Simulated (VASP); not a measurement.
Crystal: SiO.

```xyz
2
Lattice="0.0000 2.2638 2.2638 2.2638 0.0000 2.2638 2.2638 2.2638 0.0000" Properties=species:S:1:pos:R:3 pbc="T T T"
Si    3.3957    3.3957    3.3957
O     0.0000    0.0000    0.0000
```

The cell was generated, and may not be a known phase.

| Item | Value |
| --- | --- |
| Program | VASP 6.6.1 |
| Task | relaxation of cell and atoms |
| Functional | PBE |
| Potentials or basis | VASP PAW PBE potentials, release 64 (Si, O) |
| Cutoff | 600 eV |
| k mesh | 6 × 6 × 6 |
| Occupations | gaussian, width 0.1 eV |
| Spin | no spin polarisation |

At the start: pressure 14.5 GPa; volume 11.60 Å³/atom.

Where does the relaxation end?

Over 4 steps the energy falls by 130.7 meV/atom and the volume is 14.23 Å³/atom (+22.7 %); space group F-43m (No. 216, to 0.1 Å) before and after.

The path:
| step | energy change (eV) | largest force (eV/Å) | pressure (GPa) | volume (Å³) |
| --- | --- | --- | --- | --- |
| 1 | 0.0000 | 0.0000 | 14.50 | 23.20 |
| 2 | -0.2408 | 0.0000 | 4.27 | 26.91 |
| 3 | -0.2587 | 0.0000 | 1.34 | 27.95 |
| 4 | -0.2614 | 0.0000 | 0.40 | 28.46 |

Final structure:
```
Si O
1.0
     0.00000    2.42324    2.42324
     2.42324    0.00000    2.42324
     2.42324    2.42324    0.00000
Si O
1 1
Direct
  0.75000 0.75000 0.75000
  0.00000 0.00000 0.00000
```

Caveat: the volume moved by over 15 % at a fixed basis, so the end points are rough.

The PBE cell relaxation behind this (2 atoms in its input) took 9.6 s on one MPI rank of AMD EPYC 9R45 (Zen 5). The command was `mpirun -np 1 vasp_std > vasp.out`. The host was shared, so the time is rough.
